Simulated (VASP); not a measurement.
Input of a VASP 6.6.1 run:

File INCAR:

```
PREC = Accurate
ENCUT = 520
EDIFF = 1E-6
ISMEAR = -1
SIGMA = 0.02
LREAL = False
LASPH = True
NELM = 60
ALGO = Normal
ISIF = 2
LWAVE = False
LCHARG = True
LDIPOL = True
IDIPOL = 3
DIPOL = 0.5 0.5 0.298
GGA = PE
LELF = True
LVHAR = True
LVACPOTAV = True
NBANDS = 20
```

File KPOINTS:

```
Automatic mesh
0
Gamma
  12 12 1
```

File POSCAR:

```
TeWO
1.0
    3.2066881262      0.0000000000      0.0000000000
   -1.6033440631      2.7770733793      0.0000000000
    0.0000000000      0.0000000000     30.1707239296
W O Te
1 1 1
Direct
    0.0000000000      0.0000000000      0.3096627503
    0.3333333333      0.6666666667      0.3416916379
    0.6666666667      0.3333333333      0.2435528755
```

Potentials or basis: VASP PAW PBE potentials, release 64 (W_sv, O, Te).

Command:

```sh
$ cat potpaw_PBE.64/W_sv/POTCAR potpaw_PBE.64/O/POTCAR potpaw_PBE.64/Te/POTCAR > POTCAR
$ mpirun -np 1 vasp_std > vasp.out
```

Task: Estimate the band gap on the k mesh.

Result: 0.01 eV.

Task: Estimate the largest force.

Result: 0.443 eV/Å.

Forces in eV/Å, atoms in the order of the input:
```
W    0.000  0.000 -0.020
O    0.000  0.000  0.443
Te   0.000  0.000 -0.423
```

Caveat: spin-orbit coupling is left out, which moves the levels of the heavy elements.

Timing: a run of the PBE single point behind this (3 atoms in its input) took 88 s (wall time) on one MPI rank of Intel Xeon 6975P-C (Granite Rapids). The host was shared with other jobs.
